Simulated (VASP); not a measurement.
# W in VASP: single point with PBE

Aim: the single point of W with PBE.

All numbers are computed with VASP 6.6.1; they aren't measurements. Logs are shortened: lines on timing, memory, paths and dates and some standing lists are left out, and cuts for length are marked.

## 1. The cell of the first run

The cell holds a slab with vacuum, 3 atoms: a = 3.289 Å, b = 3.289 Å, c = 22.049 Å, α = 90.00°, β = 90.00°, γ = 90.00°.

## 2. Single point, PBE

INCAR reads:

```
SYSTEM = W
PREC     = Accurate       ! precision mode
ENCUT    = 400            ! plane-wave cutoff, eV
EDIFF    = 1E-6           ! SCF threshold, eV
ISMEAR   = 1              ! smearing method
SIGMA    = 0.1            ! smearing width, eV
LREAL    = .FALSE.        ! projectors in reciprocal space
LASPH    = .TRUE.         ! aspherical terms in the spheres
NELM     = 120            ! most SCF steps
ALGO     = Normal         ! electronic algorithm
ISIF     = 2              ! what is computed and relaxed
LWAVE    = .FALSE.        ! write WAVECAR
LCHARG   = .FALSE.        ! write CHGCAR
LDIPOL   = .TRUE.       
IDIPOL   = 3            
DIPOL    = 0.5 0.5 0.636
GGA      = PE             ! functional
NBANDS   = 28             ! bands
GGA_COMPAT= .FALSE.      
NELMDL   = -8
```

KPOINTS reads:

```
Automatic mesh
0
G
  10 10 1
  0 0 0
```

POSCAR reads:

```
W
1.0
    3.2891603046      0.0000000000      0.0000000000
    0.0000000000      3.2891603046      0.0000000000
    0.0000000000      0.0000000000     22.0491495079
W
3
Direct
    0.5000000000      0.5000000000      0.5733596777
    0.0000000000      0.0000000000      0.6373621820
    0.5000000000      0.5000000000      0.6976948972
```

Potentials or basis: VASP PAW PBE potentials, release 64 (W_sv).

Started as:

```bash
cat potpaw_PBE.64/W_sv/POTCAR > POTCAR
mpirun -np 1 vasp_std > vasp.out
```

OUTCAR:

```text
SYSTEM = W
   PREC = Accurate
   ENCUT = 400
   EDIFF = 1E-6
   ISMEAR = 1
   LREAL = .FALSE.
   LASPH = .TRUE.
   NELM = 120
   ISIF = 2
   GGA = PE
   NELMDL = -8

 ion  position               nearest neighbor table
   1  0.500  0.500  0.573-   2 2.72   2 2.72   2 2.72   2 2.72   3 2.74
   2  0.000  0.000  0.637-   3 2.68   3 2.68   3 2.68   3 2.68   1 2.72   1 2.72   1 2.72   1 2.72

   3  0.500  0.500  0.698-   2 2.68   2 2.68   2 2.68   2 2.68   1 2.74

  LATTYP: Found a simple tetragonal cell.
 ALAT       =     3.2891603046
 C/A-ratio  =     6.7035800831

  Lattice vectors:

 A1 = (   3.2891603046,   0.0000000000,   0.0000000000)
 A2 = (   0.0000000000,   3.2891603046,   0.0000000000)
 A3 = (   0.0000000000,   0.0000000000,  22.0491495079)

Analysis of symmetry for initial positions (statically):
=====================================================================
 Subroutine PRICEL returns:
 Original cell was already a primitive cell.

 Routine SETGRP: Setting up the symmetry group for a
 simple tetragonal supercell.

 Subroutine GETGRP returns: Found  8 space group operations
 (whereof  8 operations were pure point group operations)
 out of a pool of 16 trial point group operations.

The static configuration has the point symmetry C_4v.

Analysis of symmetry for dynamics (positions and initial velocities):
=====================================================================
 Subroutine PRICEL returns:
 Original cell was already a primitive cell.

 Routine SETGRP: Setting up the symmetry group for a
 simple tetragonal supercell.

 Subroutine GETGRP returns: Found  8 space group operations
 (whereof  8 operations were pure point group operations)
 out of a pool of 16 trial point group operations.

The dynamic configuration has the point symmetry C_4v.

 Subroutine INISYM returns: Found  8 space group operations
 (whereof  8 operations are pure point group operations),
 and found     1 'primitive' translations

----------------------------------------------------------------------------------------

                                     Primitive cell

  volume of cell :     238.5404

  direct lattice vectors                    reciprocal lattice vectors
     3.289160305  0.000000000  0.000000000     0.304028964  0.000000000  0.000000000
     0.000000000  3.289160305  0.000000000     0.000000000  0.304028964  0.000000000
     0.000000000  0.000000000 22.049149508     0.000000000  0.000000000  0.045353223

  length of vectors
     3.289160305  3.289160305 22.049149508     0.304028964  0.304028964  0.045353223

  position of ions in fractional coordinates (direct lattice)
     0.500000000  0.500000000  0.573359678
     0.000000000  0.000000000  0.637362182
     0.500000000  0.500000000  0.697694897

  ion indices of the primitive-cell ions
   primitive index   ion index
                 1           1
                 2           2
                 3           3

----------------------------------------------------------------------------------------

 KPOINTS: Automatic mesh

Automatic generation of k-mesh.
 Grid dimensions read from file:
 generate k-points for:   10   10    1

 Generating k-lattice:

  Cartesian coordinates                     Fractional coordinates (reciprocal lattice)
     0.030402896  0.000000000  0.000000000     0.100000000  0.000000000  0.000000000
     0.000000000  0.030402896  0.000000000     0.000000000  0.100000000  0.000000000
     0.000000000  0.000000000  0.045353223     0.000000000  0.000000000  1.000000000

  Length of vectors
     0.030402896  0.030402896  0.045353223

  Shift w.r.t. Gamma in fractional coordinates (k-lattice)
     0.000000000  0.000000000  0.000000000

 Subroutine IBZKPT returns following result:
 ===========================================

 Found     21 irreducible k-points:

 Following reciprocal coordinates:
            Coordinates               Weight
  0.000000  0.000000  0.000000      1.000000
  0.100000  0.000000  0.000000      4.000000
  0.200000  0.000000  0.000000      4.000000
  0.300000  0.000000  0.000000      4.000000
  0.400000  0.000000  0.000000      4.000000
  0.500000  0.000000  0.000000      2.000000
[... 13 lines left out ...]
  0.500000  0.400000  0.000000      4.000000
  0.500000  0.500000  0.000000      1.000000
   k-points           NKPTS =     21   k-points in BZ     NKDIM =     21   number of bands    NBANDS=     28
   number of dos      NEDOS =    301   number of ions     NIONS =      3
   total plane-waves  NPLWV =  82944
   dimension x,y,z NGX =    24 NGY =   24 NGZ =  144
   dimension x,y,z NGXF=    48 NGYF=   48 NGZF=  288
   ions per type =               3
   NGX,Y,Z   is equivalent  to a cutoff of  12.13, 12.13, 10.86 a.u.
   NGXF,Y,Z  is equivalent  to a cutoff of  24.26, 24.26, 21.71 a.u.
 SYSTEM =  W
   PREC   = accura    normal or accurate (medium, high low for compatibility)
   ISTART =      0    job   : 0-new  1-cont  2-samecut
   ICHARG =      2    charge: 1-file 2-atom 10-const
   ISPIN  =      1    spin polarized calculation?
   LNONCOLLINEAR =      F non collinear calculations
   LSORBIT =      F    spin-orbit coupling
   LASPH  =      T    aspherical Exc in radial PAW
   ENCUT  =  400.0 eV  29.40 Ry    5.42 a.u.   5.36  5.36 35.96*2*pi/ulx,y,z
   NELM   =    120;   NELMIN=  2; NELMDL= -8     # of ELM steps
   EDIFF  = 0.1E-05   stopping-criterion for ELM
   LREAL  =      F    real-space projection
[... 7 lines left out ...]
   TEBEG  =    0.0;   TEEND  =   0.0 temperature during run
   PSTRESS=    0.0 pullay stress
   NELECT =      42.0000    total number of electrons
   NUPDOWN=      -1.0000    fix difference up-down
   EMIN   =  10.00;   EMAX   =-10.00  energy-range for DOS
   EFERMI =   0.00;   METHOD = LEGACY
   ISMEAR =     1;   SIGMA  =   0.10  broadening in eV -4-tet -1-fermi 0-gaus
   EFERMI_NEDOS =   21; number of points for ismear=-14 and -15
   IALGO  =     38    algorithm
   IMIX   =      4    mixing-type and parameters
     AMIX     =   0.40;   BMIX     =  1.00
     AMIX_MAG =   1.60;   BMIX_MAG =  1.00
  volume/ion in A,a.u.               =      79.51       536.58
  Fermi-wavevector in a.u.,A,eV,Ry     =   0.917566  1.733948 11.455116  0.841927
  Thomas-Fermi vector in A             =   2.042549
   LORBIT       =      0    0 simple, 1 ext, 2 COOP (PROOUT), +10 PAW based schemes
   GGA     = PE    functional components
   LHFCALC =     F    Hartree Fock is set to
   AEXX    =    0.0000 exact exchange contribution
   IVDW    =     0    specifies the selected vdW correction
   LEPSILON=     F    determine dielectric tensor
   LRPA    =     F    only Hartree local field effects (RPA)
 non-spin polarized calculation
 Methfessel and Paxton  Order N= 1 SIGMA  =   0.10
  energy-cutoff  :      400.00
  volume of cell :      238.54
 maximum number of plane-waves:      4377
 NGX is ok and might be reduce to    24

 dipolmoment           0.000000      0.000000     -0.000231 electrons x Angstroem

 number of electron      42.0000016 magnetization

 dipolmoment           0.000000      0.000000      0.001462 electrons x Angstroem

 Free energy of the ion-electron system (eV)
  ---------------------------------------------------
  ext. energy  EPLUGINS =         0.00000000
  ---------------------------------------------------
  free energy    TOTEN  =       -33.32110394 eV

  energy without entropy =      -33.31541454  energy(sigma->0) =      -33.31920748

 E-fermi :  -0.6792     XC(G=0):  -3.7967

 val. band max:       -0.7036801577   @ k =   0.4000   0.2000   0.0000
 cond. band min:      -0.6643137588   @ k =   0.3000   0.2000   0.0000
 fundamental gap:      0.0393663989
 Fermi energy:        -0.6791973076

 k-point     1 :       0.0000    0.0000    0.0000
  band No.  band energies     occupation
      1     -74.9666      2.00000
      2     -74.8799      2.00000
      3     -74.7043      2.00000
      4     -39.5467      2.00000
      5     -39.3810      2.00000
      6     -39.3810      2.00000
[... 20 lines left out ...]
     27       1.8033      0.00000
     28       1.8033      0.00000

 k-point     2 :       0.1000    0.0000    0.0000
  band No.  band energies     occupation
      1     -74.9629      2.00000
      2     -74.8788      2.00000
      3     -74.7077      2.00000
      4     -39.6030      2.00000
      5     -39.3602      2.00000
      6     -39.3284      2.00000
[... 20 lines left out ...]
     27       1.6213      0.00000
     28       2.1539      0.00000

 k-point     3 :       0.2000    0.0000    0.0000
  band No.  band energies     occupation
      1     -74.9531      2.00000
      2     -74.8756      2.00000
      3     -74.7173      2.00000
      4     -39.6941      2.00000
      5     -39.3019      2.00000
      6     -39.2999      2.00000
[... 20 lines left out ...]
     27       1.4504      0.00000
     28       2.1424      0.00000

 k-point     4 :       0.3000    0.0000    0.0000
  band No.  band energies     occupation
      1     -74.9405      2.00000
      2     -74.8702      2.00000
      3     -74.7310      2.00000
      4     -39.7727      2.00000
      5     -39.3597      2.00000
      6     -39.2061      2.00000
[... 485 lines left out ...]
     27       1.9503      0.00000
     28       2.3860      0.00000

 k-point    20 :       0.5000    0.4000    0.0000
  band No.  band energies     occupation
      1     -74.9218      2.00000
      2     -74.8560      2.00000
      3     -74.7450      2.00000
      4     -39.7006      2.00000
      5     -39.6348      2.00000
      6     -39.4672      2.00000
[... 20 lines left out ...]
     27       2.2776      0.00000
     28       2.3198      0.00000

 k-point    21 :       0.5000    0.5000    0.0000
  band No.  band energies     occupation
      1     -74.9213      2.00000
      2     -74.8556      2.00000
      3     -74.7445      2.00000
      4     -39.6680      2.00000
      5     -39.6680      2.00000
      6     -39.5213      2.00000
[... 20 lines left out ...]
     27       1.8288      0.00000
     28       1.9508      0.00000

------------------------ aborting loop because EDIFF is reached ----------------------------------------

 vacuum level on the upper side and lower side of the slab       (xc-potential included)         0.009        -0.015

  FORCE on cell =-STRESS in cart. coord.  units (eV):
  Direction    XX          YY          ZZ          XY          YZ          ZX
  --------------------------------------------------------------------------------------
  -------------------------------------------------------------------------------------
  Total       -4.8562731     -4.8562731     -2.7774226      0.0000000      0.0000000      0.0000000
  in kB      -32.6175818    -32.6175818    -18.6548009      0.0000000      0.0000000      0.0000000
  external PRESSURE =     -27.9633215 kB  Pullay stress =       0.0000000 kB

 VOLUME and BASIS-vectors are now :
 -----------------------------------------------------------------------------
  energy-cutoff  :      400.00
  volume of cell :      238.54
      direct lattice vectors                 reciprocal lattice vectors
     3.289160305  0.000000000  0.000000000     0.304028964  0.000000000  0.000000000
     0.000000000  3.289160305  0.000000000     0.000000000  0.304028964  0.000000000
     0.000000000  0.000000000 22.049149508     0.000000000  0.000000000  0.045353223

 POSITION                                       TOTAL-FORCE (eV/Angst)
 -----------------------------------------------------------------------------------
      1.64458      1.64458     12.64209         0.000000      0.000000      1.342824
      0.00000      0.00000     14.05329        -0.000000      0.000000     -0.706980
      1.64458      1.64458     15.38358         0.000000      0.000000     -0.635844
 -----------------------------------------------------------------------------------
    total drift:                                0.000000      0.000000     -0.000079

  FREE ENERGIE OF THE ION-ELECTRON SYSTEM (eV)
  ---------------------------------------------------
  free  energy   TOTEN  =       -33.3211039408 eV

  energy  without entropy=      -33.3154145448  energy(sigma->0) =      -33.31920748

 vacuum level on the upper side and lower side of the slab         3.160         3.136
```

Run time: 77 s. Hardware: 1 thread of Intel Xeon 8481C, shared host; peak memory 0.29 GiB.

Results:

```yaml
Free_energy: -33.3211 eV
Largest_force: 1.343 eV/Å
Band_gap_on_the_k_mesh: zero (bands 21 and 22 overlap by 1.19 eV)
```

Forces in eV/Å, atoms in the order of the input:
```
W    0.000  0.000  1.343
W    0.000  0.000 -0.707
W    0.000  0.000 -0.636
```

Caveat: spin-orbit coupling is left out, which moves the levels of the heavy elements.

The gap in the log of VASP goes by the Fermi energy; the results here count the filled bands.